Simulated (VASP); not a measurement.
# W (Im-3m) in VASP: further runs, part 2 of 2

VASP 6.6.1. Earlier steps stand in the parts before.

**3. Electric field gradients, PBE (volume scaled by 0.96)**

INCAR

```
SYSTEM = W
ALGO = Normal ; EDIFF = 1E-8
ENCUT = 520 ; GGA = PE
ISIF = 2 ; ISMEAR = -1
LASPH = .True. ; LCHARG = .False.
LEFG = .True. ; LREAL = .False.
LWAVE = .False. ; NBANDS = 13
NELM = 60 ; PREC = Accurate
SIGMA = 0.08
```

KPOINTS

```
k-points
0
Gamma
  14 14 14
  0 0 0
```

POSCAR

```
W
1.0
   -1.5707514358      1.5707514358      1.5707514358
    1.5707514358     -1.5707514358      1.5707514358
    1.5707514358      1.5707514358     -1.5707514358
W
1
Direct
    0.0000000000      0.0000000000      0.0000000000
```

Potentials or basis: VASP PAW PBE potentials, release 64 (W_sv).

Launch:

```sh
$ cat potpaw_PBE.64/W_sv/POTCAR > POTCAR
$ mpirun -np 1 vasp_std > vasp.out
```

OUTCAR:

```text
SYSTEM = W
   EDIFF = 1E-8
   ENCUT = 520
   GGA = PE
   ISIF = 2
   ISMEAR = -1
   LASPH = .True.
   LREAL = .False.
   NELM = 60
   PREC = Accurate

 ion  position               nearest neighbor table
   1  0.000  0.000  0.000-

  LATTYP: Found a body centered cubic cell.
 ALAT       =     3.1415028716

  Lattice vectors:

 A1 = (  -1.5707514358,   1.5707514358,   1.5707514358)
 A2 = (   1.5707514358,  -1.5707514358,   1.5707514358)
 A3 = (   1.5707514358,   1.5707514358,  -1.5707514358)

Analysis of symmetry for initial positions (statically):
=====================================================================
 Subroutine PRICEL returns:
 Original cell was already a primitive cell.

 Routine SETGRP: Setting up the symmetry group for a
 body centered cubic supercell.

 Subroutine GETGRP returns: Found 48 space group operations
 (whereof 48 operations were pure point group operations)
 out of a pool of 48 trial point group operations.

The static configuration has the point symmetry O_h .

Analysis of symmetry for dynamics (positions and initial velocities):
=====================================================================
 Subroutine PRICEL returns:
 Original cell was already a primitive cell.

 Routine SETGRP: Setting up the symmetry group for a
 body centered cubic supercell.

 Subroutine GETGRP returns: Found 48 space group operations
 (whereof 48 operations were pure point group operations)
 out of a pool of 48 trial point group operations.

The dynamic configuration has the point symmetry O_h .

 Subroutine INISYM returns: Found 48 space group operations
 (whereof 48 operations are pure point group operations),
 and found     1 'primitive' translations

----------------------------------------------------------------------------------------

                                     Primitive cell

  volume of cell :      15.5018

  direct lattice vectors                    reciprocal lattice vectors
    -1.570751436  1.570751436  1.570751436     0.000000000  0.318318983  0.318318983
     1.570751436 -1.570751436  1.570751436     0.318318983  0.000000000  0.318318983
     1.570751436  1.570751436 -1.570751436     0.318318983  0.318318983  0.000000000

  length of vectors
     2.720621293  2.720621293  2.720621293     0.450171023  0.450171023  0.450171023

  position of ions in fractional coordinates (direct lattice)
     0.000000000  0.000000000  0.000000000

  ion indices of the primitive-cell ions
   primitive index   ion index
                 1           1

----------------------------------------------------------------------------------------

 KPOINTS: k-points

Automatic generation of k-mesh.
 Grid dimensions read from file:
 generate k-points for:   14   14   14

 Generating k-lattice:

  Cartesian coordinates                     Fractional coordinates (reciprocal lattice)
     0.000000000  0.022737070  0.022737070     0.071428571  0.000000000  0.000000000
     0.022737070  0.000000000  0.022737070     0.000000000  0.071428571  0.000000000
     0.022737070  0.022737070  0.000000000     0.000000000  0.000000000  0.071428571

  Length of vectors
     0.032155073  0.032155073  0.032155073
[... 59 lines left out ...]
   NFREE  =      0    steps in history (QN), initial steepest desc. (CG)
   ISIF   =      2    stress and relaxation
   ISYM   =      2    0-nonsym 1-usesym 2-fastsym
   POTIM  = 0.5000    time-step for ionic-motion
   TEBEG  =    0.0;   TEEND  =   0.0 temperature during run
   PSTRESS=    0.0 pullay stress
   NELECT =      14.0000    total number of electrons
   NUPDOWN=      -1.0000    fix difference up-down
   EMIN   =  10.00;   EMAX   =-10.00  energy-range for DOS
   EFERMI =   0.00;   METHOD = LEGACY
   ISMEAR =    -1;   SIGMA  =   0.08  broadening in eV -4-tet -1-fermi 0-gaus
   EFERMI_NEDOS =   21; number of points for ismear=-14 and -15
   IALGO  =     38    algorithm
   IMIX   =      4    mixing-type and parameters
     AMIX     =   0.40;   BMIX     =  1.00
     AMIX_MAG =   1.60;   BMIX_MAG =  1.00
  volume/ion in A,a.u.               =      15.50       104.61
  Fermi-wavevector in a.u.,A,eV,Ry     =   1.582426  2.990351 34.069964  2.504072
  Thomas-Fermi vector in A             =   2.682351
   LORBIT       =      0    0 simple, 1 ext, 2 COOP (PROOUT), +10 PAW based schemes
   GGA     = PE    functional components
[... 5 lines left out ...]
 non-spin polarized calculation
  energy-cutoff  :      520.00
  volume of cell :       15.50
 maximum number of plane-waves:       432
   NGX = 11   NGY = 11   NGZ = 11

 number of electron      14.0000005 magnetization

 Free energy of the ion-electron system (eV)
  ---------------------------------------------------
  ext. energy  EPLUGINS =         0.00000000
  ---------------------------------------------------
  free energy    TOTEN  =       -12.92530388 eV

  energy without entropy =      -12.91148725  energy(sigma->0) =      -12.91839556

 E-fermi :  11.8633     XC(G=0): -13.7684

 val. band max:       11.8102334193   @ k =   0.4286   0.0000   0.0000
 cond. band min:      11.8738115897   @ k =  -0.4286   0.5000   0.2857
 fundamental gap:      0.0635781704
 Fermi energy:        11.8632540434

 k-point     1 :       0.0000    0.0000    0.0000
  band No.  band energies     occupation
      1     -62.3888      2.00000
      2     -25.9158      2.00000
      3     -25.9158      2.00000
      4     -25.9158      2.00000
      5       2.0095      2.00000
      6      10.5005      2.00000
      7      10.5005      2.00000
      8      10.5005      2.00000
      9      14.0833      0.00000
     10      14.0833      0.00000
     11      26.3373      0.00000
     12      26.3373      0.00000
     13      26.3373      0.00000
[... 354 lines left out ...]
  band No.  band energies     occupation
      1     -62.2230      2.00000
      2     -26.9815      2.00000
      3     -26.7702      2.00000
      4     -26.0900      2.00000
      5       7.2066      2.00000
      6       8.7020      2.00000
      7       9.4421      2.00000
      8      14.3310      0.00000
      9      14.9533      0.00000
     10      20.3707      0.00000
     11      22.2695      0.00000
     12      24.3400      0.00000
     13      29.1758      0.00000

 [... further k-points ...]
[... 5 lines left out ...]
  --------------------------------------------------------------------------------------
  -------------------------------------------------------------------------------------
  Total        1.3608380      1.3608380      1.3608380     -0.0000000     -0.0000000      0.0000000
  in kB      140.6483466    140.6483466    140.6483466     -0.0000000     -0.0000000      0.0000000
  external PRESSURE =     140.6483466 kB  Pullay stress =       0.0000000 kB

 VOLUME and BASIS-vectors are now :
 -----------------------------------------------------------------------------
  energy-cutoff  :      520.00
  volume of cell :       15.50
      direct lattice vectors                 reciprocal lattice vectors
    -1.570751436  1.570751436  1.570751436     0.000000000  0.318318983  0.318318983
     1.570751436 -1.570751436  1.570751436     0.318318983  0.000000000  0.318318983
     1.570751436  1.570751436 -1.570751436     0.318318983  0.318318983  0.000000000

 POSITION                                       TOTAL-FORCE (eV/Angst)
 -----------------------------------------------------------------------------------
      0.00000      0.00000      0.00000         0.000000     -0.000000     -0.000000
 -----------------------------------------------------------------------------------
    total drift:                                0.000000     -0.000000      0.000000

  FREE ENERGIE OF THE ION-ELECTRON SYSTEM (eV)
  ---------------------------------------------------
  free  energy   TOTEN  =       -12.9253038791 eV

  energy  without entropy=      -12.9114872507  energy(sigma->0) =      -12.91839556

 Electric field gradients (V/A^2)
---------------------------------------------------------------------
 ion       V_xx      V_yy      V_zz      V_xy      V_xz      V_yz
---------------------------------------------------------------------
   1      -0.000     0.000    -0.000     0.001     0.001     0.001
---------------------------------------------------------------------

 Electric field gradients after diagonalization (V/A^2)
 (convention: |V_zz| > |V_xx| > |V_yy|)
----------------------------------------------------------------------
 ion       V_xx      V_yy      V_zz     asymmetry (V_yy - V_xx)/ V_zz
----------------------------------------------------------------------
   1      -0.001    -0.001     0.001       0.000
----------------------------------------------------------------------

           NMR quadrupolar parameters

 Cq : quadrupolar parameter    Cq=e*Q*V_zz/h
 eta: asymmetry parameters     (V_yy - V_xx)/ V_zz
 Q  : nuclear electric quadrupole moment in mb (millibarn)
----------------------------------------------------------------------
 ion       Cq(MHz)       eta       Q (mb)
----------------------------------------------------------------------
   1       0.000       0.000       1.000
----------------------------------------------------------------------
```

OSZICAR:

```text
N       E                     dE             d eps       ncg     rms          rms(c)
DAV:   1     0.844140913953E+02    0.84414E+02   -0.74742E+03  2712   0.122E+03
DAV:   2    -0.119229657627E+02   -0.96337E+02   -0.92611E+02  3034   0.317E+02
DAV:   3    -0.135210785087E+02   -0.15981E+01   -0.15925E+01  2934   0.396E+01
DAV:   4    -0.135274627683E+02   -0.63843E-02   -0.63841E-02  3004   0.274E+00
DAV:   5    -0.135275145988E+02   -0.51830E-04   -0.51831E-04  2979   0.233E-01    0.218E+01
DAV:   6    -0.130578412110E+02    0.46967E+00   -0.38002E-01  2799   0.836E+00    0.896E+00
DAV:   7    -0.129292541664E+02    0.12859E+00   -0.21257E-01  2969   0.595E+00    0.610E-01
DAV:   8    -0.129253578700E+02    0.38963E-02   -0.44588E-03  2779   0.882E-01    0.903E-02
DAV:   9    -0.129253107823E+02    0.47088E-04   -0.10689E-04  3054   0.131E-01    0.421E-02
DAV:  10    -0.129253035365E+02    0.72458E-05   -0.15308E-05  2949   0.548E-02    0.226E-03
DAV:  11    -0.129253040729E+02   -0.53643E-06   -0.30975E-07  2854   0.694E-03    0.491E-04
DAV:  12    -0.129253038856E+02    0.18731E-06   -0.47252E-09  2122   0.928E-04    0.780E-05
DAV:  13    -0.129253038791E+02    0.64567E-08   -0.37206E-10  1487   0.268E-04
   1 F= -.12925304E+02 E0= -.12918396E+02  d E =-.138166E-01
```

It took 11 s on 1 thread of Intel Xeon Platinum 8488C (Sapphire Rapids), shared host; peak memory 0.14 GiB.

What came out:

```
Free energy            : -12.9253 eV
Pressure               : 14.1 GPa
Band gap on the k mesh : zero (band 7 reaches 17.10 eV, above the bottom of band 8 at 10.50 eV)
```

Levels at points of the mesh, in eV from the Fermi level:
| k point | band 5 | band 6 | band 7 | band 8 | band 9 | band 10 |
| --- | --- | --- | --- | --- | --- | --- |
| (0.00, 0.00, 0.00) | -9.85 | -1.36 | -1.36 | -1.36 | 2.22 | 2.22 |
| (0.50, 0.00, 0.00) | -6.52 | -3.77 | 0.66 | 2.13 | 3.14 | 6.26 |
| (0.50, 0.50, 0.50) | -6.11 | -6.11 | 5.23 | 5.23 | 5.23 | 8.34 |

Caveat: without QUAD_EFG the Cq values of the log hold for a quadrupole moment of 1 mb, not for the nuclei; spin-orbit coupling is left out, which moves the levels of the heavy elements.

**4. Electric field gradients, PBE (volume scaled by 0.96)**

INCAR

```
PREC = Accurate ; ENCUT = 520
EDIFF = 1E-8 ; ISMEAR = -1
SIGMA = 0.08 ; LREAL = F
LASPH = T ; NELM = 80
ALGO = Normal ; ISIF = 2
LWAVE = F ; LCHARG = F
GGA = PE ; LEFG = T
NBANDS = 13
```

KPOINTS

```
Automatic mesh
0
Gamma
  14 14 14
```

POSCAR is that of step 3.

Potentials or basis: VASP PAW PBE potentials, release 64 (W_sv).

Launch:

```sh
$ cat potpaw_PBE.64/W_sv/POTCAR > POTCAR
$ mpirun -np 1 vasp_std > vasp.out
```

OUTCAR:

```text
PREC = Accurate
   ENCUT = 520
   EDIFF = 1E-8
   ISMEAR = -1
   LREAL = F
   LASPH = T
   NELM = 80
   ISIF = 2
   GGA = PE

 ion  position               nearest neighbor table
   1  0.000  0.000  0.000-

  LATTYP: Found a body centered cubic cell.
 ALAT       =     3.1415028716

  Lattice vectors:

 A1 = (  -1.5707514358,   1.5707514358,   1.5707514358)
 A2 = (   1.5707514358,  -1.5707514358,   1.5707514358)
[... 589 lines left out ...]
    total drift:                                0.000000     -0.000000      0.000000

  FREE ENERGIE OF THE ION-ELECTRON SYSTEM (eV)
  ---------------------------------------------------
  free  energy   TOTEN  =       -12.9253038791 eV

  energy  without entropy=      -12.9114872507  energy(sigma->0) =      -12.91839556

 Electric field gradients (V/A^2)
---------------------------------------------------------------------
 ion       V_xx      V_yy      V_zz      V_xy      V_xz      V_yz
---------------------------------------------------------------------
   1      -0.000     0.000    -0.000     0.001     0.001     0.001
---------------------------------------------------------------------

 Electric field gradients after diagonalization (V/A^2)
 (convention: |V_zz| > |V_xx| > |V_yy|)
----------------------------------------------------------------------
 ion       V_xx      V_yy      V_zz     asymmetry (V_yy - V_xx)/ V_zz
----------------------------------------------------------------------
   1      -0.001    -0.001     0.001       0.000
----------------------------------------------------------------------

           NMR quadrupolar parameters

 Cq : quadrupolar parameter    Cq=e*Q*V_zz/h
 eta: asymmetry parameters     (V_yy - V_xx)/ V_zz
 Q  : nuclear electric quadrupole moment in mb (millibarn)
----------------------------------------------------------------------
 ion       Cq(MHz)       eta       Q (mb)
----------------------------------------------------------------------
   1       0.000       0.000       1.000
----------------------------------------------------------------------
```

OSZICAR:

```text
N       E                     dE             d eps       ncg     rms          rms(c)
DAV:   1     0.844140913953E+02    0.84414E+02   -0.74742E+03  2712   0.122E+03
DAV:   2    -0.119229657627E+02   -0.96337E+02   -0.92611E+02  3034   0.317E+02
DAV:   3    -0.135210785087E+02   -0.15981E+01   -0.15925E+01  2934   0.396E+01
DAV:   4    -0.135274627683E+02   -0.63843E-02   -0.63841E-02  3004   0.274E+00
DAV:   5    -0.135275145988E+02   -0.51830E-04   -0.51831E-04  2979   0.233E-01    0.218E+01
DAV:   6    -0.130578412110E+02    0.46967E+00   -0.38002E-01  2799   0.836E+00    0.896E+00
DAV:   7    -0.129292541664E+02    0.12859E+00   -0.21257E-01  2969   0.595E+00    0.610E-01
DAV:   8    -0.129253578700E+02    0.38963E-02   -0.44588E-03  2779   0.882E-01    0.903E-02
DAV:   9    -0.129253107823E+02    0.47088E-04   -0.10689E-04  3054   0.131E-01    0.421E-02
DAV:  10    -0.129253035365E+02    0.72458E-05   -0.15308E-05  2949   0.548E-02    0.226E-03
DAV:  11    -0.129253040729E+02   -0.53643E-06   -0.30975E-07  2854   0.694E-03    0.491E-04
DAV:  12    -0.129253038856E+02    0.18731E-06   -0.47252E-09  2122   0.928E-04    0.780E-05
DAV:  13    -0.129253038791E+02    0.64567E-08   -0.37206E-10  1487   0.268E-04
   1 F= -.12925304E+02 E0= -.12918396E+02  d E =-.138166E-01
```

It took 11 s on 1 thread of Intel Xeon Platinum 8488C (Sapphire Rapids), shared host; peak memory 0.14 GiB.

Results:

```
Free energy            : -12.9253 eV
Pressure               : 14.1 GPa
Band gap on the k mesh : zero (band 7 reaches 17.10 eV, above the bottom of band 8 at 10.50 eV)
```

Caveat: without QUAD_EFG the Cq values of the log hold for a quadrupole moment of 1 mb, not for the nuclei; spin-orbit coupling is left out, which moves the levels of the heavy elements.
